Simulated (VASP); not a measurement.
# RbTbO2 (P-3m1) in VASP: vibrations by perturbation theory with PBE

Aim: the vibrations by perturbation theory of RbTbO2 with PBE.

All numbers are computed with VASP 6.6.1; they aren't measurements. Logs are shortened: lines on timing, memory, paths and dates and some standing lists are left out, and cuts for length are marked.

## 1. The cell of the first run

It takes space group P-3m1 (No. 164, trigonal). The conventional cell has a = 3.500 Å, b = 3.500 Å, c = 6.736 Å, α = 90.00°, β = 90.00°, γ = 120.00°. Rb (site symmetry -3m) has 6 O at 2.98 Å and 2 Tb at 3.37 Å and 6 Rb at 3.50 Å within 3.9 Å. Within 3.1 Å of Tb (site symmetry -3m) lie 6 O at 2.34 Å. O (site symmetry 3m) has 3 Tb at 2.34 Å and 3 Rb at 2.98 Å and 3 O at 3.10 Å within 3.1 Å.

## 2. Vibrations by perturbation theory, PBE

INCAR

```
SYSTEM = RbTbO2
ALGO     = Normal         ! electronic algorithm
EDIFF    = 1E-8           ! SCF threshold, eV
ENCUT    = 600            ! plane-wave cutoff, eV
GGA      = PE             ! functional
GGA_COMPAT= .False.      
IBRION   = 8              ! ionic algorithm
ISIF     = 2              ! what is computed and relaxed
ISMEAR   = 0              ! smearing method
LASPH    = .True.         ! aspherical terms in the spheres
LCHARG   = .True.         ! write CHGCAR
LEPSILON = .True.         ! dielectric tensor by DFPT
LMAXMIX  = 6              ! l up to which the mixer works
LREAL    = .False.        ! projectors in reciprocal space
LWAVE    = .False.        ! write WAVECAR
NBANDS   = 23             ! bands
NELM     = 200            ! most SCF steps
NSW      = 1              ! ionic steps
PREC     = Accurate       ! precision mode
SIGMA    = 0.01           ! smearing width, eV
```

KPOINTS

```
k-points
0
Gamma
  6 6 4
  0 0 0
```

POSCAR

```
RbTbO2
1.0
    3.4998584826      0.0000000000      0.0000000000
   -1.7499292413      3.0309663556      0.0000000000
    0.0000000000      0.0000000000      6.7358911455
Rb Tb O
1 1 2
Direct
    0.0000000000      0.0000000000      0.5000000000
    0.0000000000      0.0000000000      0.0000000000
    0.3333333333      0.6666666667      0.1744145361
    0.6666666667      0.3333333333      0.8255854639
```

Potentials or basis: VASP PAW PBE potentials, release 64 (Rb_sv, Tb_3, O), 4f in core.

Launch:

```sh
$ cat potpaw_PBE.64/Rb_sv/POTCAR potpaw_PBE.64/Tb_3/POTCAR potpaw_PBE.64/O/POTCAR > POTCAR
$ mpirun -np 1 vasp_std > vasp.out
```

OUTCAR:

```text
SYSTEM = RbTbO2
   EDIFF = 1E-8
   ENCUT = 600
   GGA = PE
   IBRION = 8
   ISIF = 2
   ISMEAR = 0
   LASPH = .True.
   LEPSILON = .True.
   LREAL = .False.
   NELM = 200
   NSW = 1
   PREC = Accurate

 ion  position               nearest neighbor table
   1  0.000  0.000  0.500-   3 2.98   4 2.98   4 2.98   3 2.98   4 2.98   3 2.98   2 3.37   2 3.37

   2  0.000  0.000  0.000-   3 2.34   4 2.34   4 2.34   3 2.34   4 2.34   3 2.34   1 3.37   1 3.37

   3  0.333  0.667  0.174-   2 2.34   2 2.34   2 2.34   1 2.98   1 2.98   1 2.98
   4  0.667  0.333  0.826-   2 2.34   2 2.34   2 2.34   1 2.98   1 2.98   1 2.98

  LATTYP: Found a hexagonal cell.
 ALAT       =     3.4998584826
 C/A-ratio  =     1.9246181464

  Lattice vectors:

 A1 = (   3.4998584826,   0.0000000000,   0.0000000000)
 A2 = (  -1.7499292413,   3.0309663556,   0.0000000000)
 A3 = (   0.0000000000,   0.0000000000,   6.7358911455)

Analysis of symmetry for initial positions (statically):
=====================================================================
 Subroutine PRICEL returns:
 Original cell was already a primitive cell.

 Routine SETGRP: Setting up the symmetry group for a
 hexagonal supercell.

 Subroutine GETGRP returns: Found 12 space group operations
 (whereof 12 operations were pure point group operations)
 out of a pool of 24 trial point group operations.

The static configuration has the point symmetry D_3d.

Analysis of symmetry for dynamics (positions and initial velocities):
=====================================================================
 Subroutine PRICEL returns:
 Original cell was already a primitive cell.

 Routine SETGRP: Setting up the symmetry group for a
 hexagonal supercell.

 Subroutine GETGRP returns: Found 12 space group operations
 (whereof 12 operations were pure point group operations)
 out of a pool of 24 trial point group operations.

The dynamic configuration has the point symmetry D_3d.

 Subroutine INISYM returns: Found 12 space group operations
 (whereof 12 operations are pure point group operations),
 and found     1 'primitive' translations

----------------------------------------------------------------------------------------

                                     Primitive cell

  volume of cell :      71.4540

  direct lattice vectors                    reciprocal lattice vectors
     3.499858483  0.000000000  0.000000000     0.285725839  0.164963890  0.000000000
    -1.749929241  3.030966356  0.000000000     0.000000000  0.329927780  0.000000000
     0.000000000  0.000000000  6.735891146     0.000000000  0.000000000  0.148458456

  length of vectors
     3.499858483  3.499858483  6.735891146     0.329927780  0.329927780  0.148458456

  position of ions in fractional coordinates (direct lattice)
     0.000000000  0.000000000  0.500000000
     0.000000000  0.000000000  0.000000000
     0.333333333  0.666666667  0.174414536
     0.666666667  0.333333333  0.825585464

  ion indices of the primitive-cell ions
   primitive index   ion index
                 1           1
                 2           2
                 3           3
                 4           4

----------------------------------------------------------------------------------------

 KPOINTS: k-points

Automatic generation of k-mesh.
 Grid dimensions read from file:
 generate k-points for:    6    6    4

 Generating k-lattice:

  Cartesian coordinates                     Fractional coordinates (reciprocal lattice)
     0.047620973  0.027493982  0.000000000     0.166666667  0.000000000  0.000000000
     0.000000000  0.054987963  0.000000000     0.000000000  0.166666667  0.000000000
[... 779 lines left out ...]

------------------------ aborting loop because EDIFF is reached ----------------------------------------

--------------------------------------- Ionic step        3  -------------------------------------------

------------------------ aborting loop because EDIFF is reached ----------------------------------------

 PIEZOELECTRIC TENSOR FIELD DIRECTION 3  (e Angst)
 -----------------------------------------------------------------------------
     0.00093 -0.00000  0.00000           (  0.00001  0.00000  0.00000)
     0.00000  0.00093  0.00000           (  0.00000  0.00001  0.00000)
     0.00000  0.00000  0.00026           (  0.00000  0.00000 -0.00000)

 PIEZOELECTRIC TENSOR FIELD DIRECTION 3  (C/m^2)
 -----------------------------------------------------------------------------
     0.00021 -0.00000  0.00000
     0.00000  0.00021  0.00000
     0.00000  0.00000  0.00006

[... ionic steps 4 to 9 ...]

--------------------------------------- Ionic step       10  -------------------------------------------

------------------------ aborting loop because EDIFF is reached ----------------------------------------

[... ionic steps 11 to 11 ...]

--------------------------------------- Ionic step       12  -------------------------------------------

 Free energy of the ion-electron system (eV)
  ---------------------------------------------------
  ---------------------------------------------------
  free energy    TOTEN  =        -0.38114556 eV

  energy without entropy =       -0.38114556

------------------------ aborting loop because EDIFF is reached ----------------------------------------

 INTERNAL STRAIN TENSOR  FOR ION    3  DIRECTION 3   (eV/Angst):
 -----------------------------------------------------------------------------
    -6.19230  0.00000 -0.00000
     0.00000 -6.19230 -0.00000
     0.00000  0.00000 -7.66411

 MACROSCOPIC STATIC DIELECTRIC TENSOR (including local field effects in DFT)
 ------------------------------------------------------
           3.849131     0.000000    -0.000000
           0.000000     3.849131     0.000000
           0.000000     0.000000     3.513884
 ------------------------------------------------------

 PIEZOELECTRIC TENSOR (including local field effects)  for field in x, y, z        (e  Angst)
          XX          YY          ZZ          XY          YZ          ZX
  --------------------------------------------------------------------------------
  x     0.00000     0.00000     0.00000     0.00000     0.00000     0.00000
  y     0.00000     0.00000     0.00000     0.00000     0.00000     0.00000
  z     0.00000     0.00000     0.00000     0.00000     0.00000     0.00000

 PIEZOELECTRIC TENSOR (including local field effects)  for field in x, y, z        (C/m^2)
          XX          YY          ZZ          XY          YZ          ZX
  --------------------------------------------------------------------------------
  x     0.00000     0.00000     0.00000     0.00000     0.00000     0.00000
  y     0.00000     0.00000     0.00000     0.00000     0.00000     0.00000
  z     0.00000     0.00000     0.00000     0.00000     0.00000     0.00000

 BORN EFFECTIVE CHARGES (including local field effects) (in |e|, cummulative output)
 ---------------------------------------------------------------------------------
 ion    1
    1     1.09424     0.00000     0.00000
    2     0.00000     1.09424    -0.00000
    3     0.00000     0.00000     1.64546
 ion    2
    1     4.24592     0.00000     0.00000
    2     0.00000     4.24592    -0.00000
    3     0.00000    -0.00000     2.61236
 ion    3
    1    -2.67008     0.00000     0.00000
    2     0.00000    -2.67008     0.00000
    3     0.00000     0.00000    -2.12891
 ion    4
    1    -2.67008     0.00000     0.00000
    2     0.00000    -2.67008     0.00000
    3     0.00000     0.00000    -2.12891

 INTERNAL STRAIN TENSOR FOR ION    4 for displacements in x,y,z  (eV/Angst):
          X           Y           Z          XY          YZ          ZX
  --------------------------------------------------------------------------------
  x     0.00000    -0.00000     0.00000    -2.40115     0.00000     6.92268
  y    -2.40115     2.40115     0.00000     0.00000     6.17996     0.00000
  z     6.19230     6.19230     7.66411    -0.00000     0.00000     0.00000

 SECOND DERIVATIVES (NOT SYMMETRIZED)
 ------------------------------------
               1X          1Y          1Z          2X          2Y          2Z          3X          3Y          3Z          4X          4Y          4Z
  1X    -0.222665    0.000000    0.000000   -0.391287    0.000000    0.000000    0.306976    0.000000    0.000000    0.306976    0.000000    0.000000
  1Y     0.000000   -0.222665    0.000000    0.000000   -0.391287    0.000000    0.000000    0.306976    0.000000    0.000000    0.306976    0.000000
  1Z     0.000000    0.000000   -4.515129    0.000000    0.000000    5.672230    0.000000   -0.000000   -0.578550    0.000000   -0.000000   -0.578550
  2X    -0.391677    0.000000    0.000000   -3.407119    0.000000    0.000000    1.899398    0.000000    0.000000    1.899398    0.000000    0.000000
  2Y     0.000000   -0.391677    0.000000    0.000000   -3.407119    0.000000    0.000000    1.899398    0.000000    0.000000    1.899398    0.000000
  2Z     0.000000    0.000000    5.678743    0.000000    0.000000  -15.722295   -0.000000    0.000000    5.021776    0.000000    0.000000    5.021776
  3X     0.304612    0.000000    0.000000    1.892195    0.000000    0.000000   -4.413542    0.000000    0.000000    2.216735    0.000000    0.000000
  3Y     0.000000    0.304612   -0.000000    0.000000    1.892195    0.000000    0.000000   -4.413542   -0.000000    0.000000    2.216735    0.000000
  3Z     0.000000    0.000000   -0.579515    0.000000   -0.000000    5.028596    0.000000    0.000000   -8.289752    0.000000    0.000000    3.840671
  4X     0.304612    0.000000    0.000000    1.892195    0.000000    0.000000    2.216735    0.000000    0.000000   -4.413542    0.000000    0.000000
  4Y     0.000000    0.304612   -0.000000    0.000000    1.892195    0.000000    0.000000    2.216735    0.000000    0.000000   -4.413542   -0.000000
  4Z     0.000000    0.000000   -0.579515    0.000000   -0.000000    5.028596    0.000000    0.000000    3.840671    0.000000    0.000000   -8.289752

 Eigenvectors and eigenvalues of the dynamical matrix
 ----------------------------------------------------

   1 f  =   13.612212 THz    85.528052 2PiTHz  454.054529 cm-1    56.295561 meV
             X         Y         Z           dx          dy          dz
      0.000000  0.000000  3.367946    -0.000000   -0.000000    0.000000
      0.000000  0.000000  0.000000    -0.000000   -0.000000   -0.000000
     -0.000000  2.020644  1.174837    -0.000000   -0.000000   -0.707107
      1.749929  1.010322  5.561054     0.000000    0.000000    0.707107
[... 71 lines left out ...]
  12 f/i=    0.005317 THz     0.033406 2PiTHz    0.177348 cm-1     0.021988 meV
             X         Y         Z           dx          dy          dz
      0.000000  0.000000  3.367946     0.478976    0.275486    0.000000
      0.000000  0.000000  0.000000     0.659076    0.379072    0.000000
     -0.000000  2.020644  1.174837     0.209315    0.120389    0.000000
      1.749929  1.010322  5.561054     0.209315    0.120389    0.000000

--------------------------------------------------------------------------------------------------------

 MACROSCOPIC STATIC DIELECTRIC TENSOR IONIC CONTRIBUTION
 ------------------------------------------------------
          18.719854     0.000000    -0.000000
           0.000000    18.719854     0.000000
          -0.000000     0.000000     7.970135
 ------------------------------------------------------

 ELASTIC MODULI CONTR FROM IONIC RELAXATION (kBar)
 Direction    XX          YY          ZZ          XY          YZ          ZX
 --------------------------------------------------------------------------------
 XX        -180.7522   -102.7603   -175.4495     -0.0000    100.3661      0.0000
 YY        -102.7603   -180.7522   -175.4495      0.0000   -100.3661     -0.0000
 ZZ        -175.4495   -175.4495   -217.1510      0.0000     -0.0000     -0.0000
 XY          -0.0000      0.0000      0.0000    -38.9960      0.0000    112.4282
 YZ         100.3661   -100.3661     -0.0000      0.0000   -258.3176     -0.0000
 ZX           0.0000     -0.0000     -0.0000    112.4282     -0.0000   -324.1385
 --------------------------------------------------------------------------------

 PIEZOELECTRIC TENSOR IONIC CONTR  for field in x, y, z        (C/m^2)
          XX          YY          ZZ          XY          YZ          ZX
  --------------------------------------------------------------------------------
  x    -0.00000     0.00000     0.00000     0.00000     0.00000    -0.00000
  y    -0.00000     0.00000     0.00000    -0.00000     0.00000     0.00000
  z     0.00000     0.00000     0.00000    -0.00000    -0.00000     0.00000
```

Wall time 16 min (1 thread of Intel Xeon 6975P-C (Granite Rapids), shared host); peak memory 0.59 GiB.

Results:

```yaml
Electronic_dielectric_tensor_diagonal: 3.85, 3.85, 3.51
Born_charges_mean_of_the_diagonal: Rb +1.28; Tb +3.70; O -2.49 e
Highest_phonon_frequency_at_Γ_LO-TO_splitting_left_out: 454 cm⁻¹
```

Phonon frequencies in cm⁻¹ (negative: imaginary):
| q point | frequencies |
| --- | --- |
| (0.000, 0.000, 0.000) | 0 0 0 26 26 136 208 208 314 336 336 454 |

Electronic dielectric tensor:
```
3.85 0.00 0.00
0.00 3.85 0.00
0.00 0.00 3.51
```

Born effective charge tensors (e):
atom 1, Rb
```
1.09 0.00 0.00
0.00 1.09 0.00
0.00 0.00 1.65
```
atom 2, Tb
```
4.25 0.00 0.00
0.00 4.25 0.00
0.00 0.00 2.61
```
atom 3, O
```
-2.67  0.00  0.00
 0.00 -2.67  0.00
 0.00  0.00 -2.13
```
atom 4, O
```
-2.67  0.00  0.00
 0.00 -2.67  0.00
 0.00  0.00 -2.13
```

Caveat: spin-orbit coupling is left out, which moves the levels of the heavy elements; the 4f electrons are frozen in the core, so they carry no moment and show no levels; the run has no spin polarisation.
